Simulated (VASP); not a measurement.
# Si4Ge in VASP: a series of runs, part 2 of 2

VASP 6.6.1. The steps go on from the part before.

### 4 Relaxation of cell and atoms, PBE

This run uses another cell than the first one, of 15.25 Å³/atom.

The input, INCAR:

```
SYSTEM = Si4Ge
ALGO     = Normal         ! electronic algorithm
EDIFF    = 1E-7           ! SCF threshold, eV
EDIFFG   = -0.08          ! ionic threshold
ENCUT    = 500            ! plane-wave cutoff, eV
GGA      = PE             ! functional
GGA_COMPAT= .FALSE.      
IBRION   = 2              ! ionic algorithm
ISIF     = 3              ! what is computed and relaxed
ISMEAR   = 0              ! smearing method
LASPH    = .TRUE.         ! aspherical terms in the spheres
LCHARG   = .FALSE.        ! write CHGCAR
LREAL    = .FALSE.        ! projectors in reciprocal space
LWAVE    = .FALSE.        ! write WAVECAR
NELM     = 120            ! most SCF steps
NELMIN   = 4            
NSW      = 36             ! ionic steps
PREC     = Accurate       ! precision mode
SIGMA    = 0.2            ! smearing width, eV
```

The input, KPOINTS:

```
k-points
0
G
  4 4 4
  0 0 0
```

The input, POSCAR:

```
Si4Ge
1.0
   -2.6716114500      2.6716114500      2.6716114500
    2.6716114500     -2.6716114500      2.6716114500
    2.6716114500      2.6716114500     -2.6716114500
Si Ge
4 1
Direct
    0.5000000000      0.5000000000      0.5000000000
    0.5000000000      0.0000000000      0.0000000000
    0.0000000000      0.0000000000      0.5000000000
    0.0000000000      0.5000000000      0.0000000000
    0.0000000000      0.0000000000      0.0000000000
```

Potentials or basis: VASP PAW PBE potentials, release 64 (Si, Ge_d).

On the command line:

```bash
$ cat potpaw_PBE.64/Si/POTCAR potpaw_PBE.64/Ge_d/POTCAR > POTCAR
$ mpirun -np 1 vasp_std > vasp.out
```

OUTCAR:

```text
SYSTEM = Si4Ge
   EDIFF = 1E-7
   EDIFFG = -0.08
   ENCUT = 500
   GGA = PE
   IBRION = 2
   ISIF = 3
   ISMEAR = 0
   LASPH = .TRUE.
   LREAL = .FALSE.
   NELM = 120
   NELMIN = 4
   NSW = 36
   PREC = Accurate

 ion  position               nearest neighbor table
   1  0.500  0.500  0.500-   5 2.31   5 2.31   4 2.67   2 2.67   2 2.67   4 2.67   3 2.67   3 2.67

   2  0.500  0.000  0.000-   5 2.31   5 2.31   4 2.67   1 2.67   1 2.67   3 2.67   3 2.67   4 2.67

   3  0.000  0.000  0.500-   5 2.31   5 2.31   4 2.67   1 2.67   2 2.67   4 2.67   2 2.67   1 2.67

   4  0.000  0.500  0.000-   5 2.31   5 2.31   3 2.67   1 2.67   2 2.67   3 2.67   1 2.67   2 2.67

   5  0.000  0.000  0.000-   1 2.31   2 2.31   3 2.31   4 2.31   3 2.31   4 2.31   2 2.31   1 2.31

  LATTYP: Found a body centered cubic cell.
 ALAT       =     5.3432229000

  Lattice vectors:

 A1 = (  -2.6716114500,   2.6716114500,   2.6716114500)
 A2 = (   2.6716114500,  -2.6716114500,   2.6716114500)
 A3 = (   2.6716114500,   2.6716114500,  -2.6716114500)

Analysis of symmetry for initial positions (statically):
=====================================================================
 Subroutine PRICEL returns:
 Original cell was already a primitive cell.

 Routine SETGRP: Setting up the symmetry group for a
 body centered cubic supercell.

[... 161 lines left out ...]
  FORCE on cell =-STRESS in cart. coord.  units (eV):
  Direction    XX          YY          ZZ          XY          YZ          ZX
  --------------------------------------------------------------------------------------
  -------------------------------------------------------------------------------------
  Total       11.0641755     11.0641755     11.0641755      0.0000000     -0.0000000      0.0000000
  in kB      232.4072965    232.4072965    232.4072965      0.0000000     -0.0000000      0.0000000
  external PRESSURE =     232.4072965 kB  Pullay stress =       0.0000000 kB
[... 26 lines left out ...]
--------------------------------------- Ionic step        2  -------------------------------------------

 number of electron      30.0000014 magnetization

 E-fermi :   5.9297     XC(G=0):  -9.7847

 val. band max:        5.8999893437   @ k =   0.2500   0.2500   0.0000
 cond. band min:       6.2140819751   @ k =   0.2500   0.2500   0.0000
 fundamental gap:      0.3140926314
 Fermi energy:         5.9297054848

 k-point     1 :       0.0000    0.0000    0.0000
  band No.  band energies     occupation
      1     -19.2249      2.00000
      2     -19.2249      2.00000
      3     -19.2249      2.00000
      4     -19.1925      2.00000
      5     -19.1925      2.00000
      6      -6.9115      2.00000
[... 203 lines left out ...]
--------------------------------------- Ionic step        3  -------------------------------------------

 number of electron      29.9999988 magnetization

 Free energy of the ion-electron system (eV)
  ---------------------------------------------------
  ext. energy  EPLUGINS =         0.00000000
  ---------------------------------------------------
  free energy    TOTEN  =       -22.10114237 eV

  energy without entropy =      -22.03015634  energy(sigma->0) =      -22.06564935

 E-fermi :   6.9403     XC(G=0): -10.1592

 val. band max:        6.8492783790   @ k =   0.2500   0.2500   0.0000
 cond. band min:       7.0091888714   @ k =   0.5000   0.5000   0.2500
 fundamental gap:      0.1599104924
 Fermi energy:         6.9403279285

 k-point     1 :       0.0000    0.0000    0.0000
  band No.  band energies     occupation
      1     -18.4141      2.00000
      2     -18.4141      2.00000
      3     -18.4141      2.00000
      4     -18.3709      2.00000
      5     -18.3709      2.00000
      6      -6.6937      2.00000
[... 197 lines left out ...]
  FREE ENERGIE OF THE ION-ELECTRON SYSTEM (eV)
  ---------------------------------------------------
  free  energy   TOTEN  =       -22.1011423697 eV

  energy  without entropy=      -22.0301563363  energy(sigma->0) =      -22.06564935

 reached required accuracy - stopping structural energy minimisation
```

CONTCAR:

```text
Si4Ge
   1.00000000000000
    -2.8678472212108885    2.8678472212108890    2.8678472212108890
     2.8678472212108885   -2.8678472212108890    2.8678472212108890
     2.8678472212108885    2.8678472212108890   -2.8678472212108890
  Si              Ge
     4     1
Direct
     0.5000000000000000    0.5000000000000000    0.5000000000000000
     0.5000000000000000    0.0000000000000000    0.0000000000000000
     0.0000000000000000    0.0000000000000000    0.5000000000000000
     0.0000000000000000    0.5000000000000000    0.0000000000000000
     0.0000000000000000    0.0000000000000000    0.0000000000000000

  0.00000000E+00  0.00000000E+00  0.00000000E+00
  0.00000000E+00  0.00000000E+00  0.00000000E+00
  0.00000000E+00  0.00000000E+00  0.00000000E+00
  0.00000000E+00  0.00000000E+00  0.00000000E+00
  0.00000000E+00  0.00000000E+00  0.00000000E+00
```

Wall time 54 s (1 thread of Intel Xeon 8259CL, shared host); peak memory 0.17 GiB.

What came out:

* Free energy: -22.1011 eV
* Relaxed volume: 18.87 Å³/atom
* Relaxed cell: a = 4.967 Å, b = 4.967 Å, c = 4.967 Å, α = 109.47°, β = 109.47°, γ = 109.47°
* Space group after relaxing (to 0.1 Å): Im-3m (No. 229)
* Energy gained by relaxing: 212.9 meV/atom
* Ionic steps: 3
* Pressure after relaxing: 0.1 GPa
* Band gap on the k mesh: zero (bands 15 and 16 overlap by 2.73 eV)

The path:
| step | energy change (eV) | largest force (eV/Å) | pressure (GPa) | volume (Å³) |
| --- | --- | --- | --- | --- |
| 1 | 0.0000 | 0.0000 | 23.24 | 76.27 |
| 2 | -0.9430 | 0.0000 | -4.18 | 103.40 |
| 3 | -1.0644 | 0.0000 | 0.12 | 94.35 |

Final structure:
```
Si Ge
1.0
    -2.86785    2.86785    2.86785
     2.86785   -2.86785    2.86785
     2.86785    2.86785   -2.86785
Si Ge
4 1
Direct
  0.50000 0.50000 0.50000
  0.50000 0.00000 0.00000
  0.00000 0.00000 0.50000
  0.00000 0.50000 0.00000
  0.00000 0.00000 0.00000
```

Caveat: the k points lie up to 0.39 Å⁻¹ apart in the final cell, too coarse for converged energies and pressures of a metal; the volume moved by over 15 % at a fixed basis, so the end points are rough.

### 5 Overview

```tsv
task	cell	gap on the mesh (eV)	pressure (GPa)
single point	a = 4.955 Å, angles 109.5°, 5 atoms	none	0.6
single point	a = 4.952 Å, angles 109.5°, 5 atoms	none	0.7
relaxation of cell and atoms	relaxed from a = 4.627 Å, angles 109.5°, 5 atoms	none	0.1
```

Alike in all rows: level PBE; potentials or basis VASP PAW PBE potentials, release 64 (Si, Ge_d); no spin polarisation; k mesh 4 × 4 × 4; cutoff (eV) 500; smearing gaussian 0.2 eV.

Caveats: all runs use coarse meshes; the volume moved by over 15 % at a fixed basis, so the end points are rough (at least some runs).

Total energies depend on the potentials used, so only differences within one code and one set of settings carry meaning.

The gap in the log of VASP goes by the Fermi energy; the results here count the filled bands.